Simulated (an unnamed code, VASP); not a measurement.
Rb: VASP beside the unnamed code

```
CELL_PARAMETERS angstrom
-2.86772 2.86772 2.86772
2.86772 -2.86772 2.86772
2.86772 2.86772 -2.86772
ATOMIC_POSITIONS crystal
Rb 0.00000 0.00000 0.00000
```

Alike in both runs: task single point; functional r2SCAN; k mesh 8 × 8 × 8; occupations gaussian, width 1 eV; no spin polarisation.

```csv
,VASP,unnamed code
version,VASP 6.6.1,unnamed code
potentials or method,"VASP PAW PBE potentials, release 64 (Rb_sv)","plane waves (500 eV) with PAW, scalar-relativistic"
plane-wave cutoff (eV),520,500
valence electrons in the cell,9,9
```

```tsv
	VASP	unnamed code	unnamed code less VASP
pressure (GPa)	0.1	0.1	0.00
```

VASP's potentials were made for PBE, not for r2SCAN.

Cost of the runs:

- unnamed code: 2.6 s of wall time on 2 threads of an Arm Neoverse V1, started by `dft run input.yaml --threads 2 --pin off --max-ram 5120MiB --backend cpu --events-out ev --progress --plain --runs-dir out`.

Each time is that of a single run on a host shared with other jobs, which can slow it. A time includes anything else that the run computed. The unnamed code was a development build.
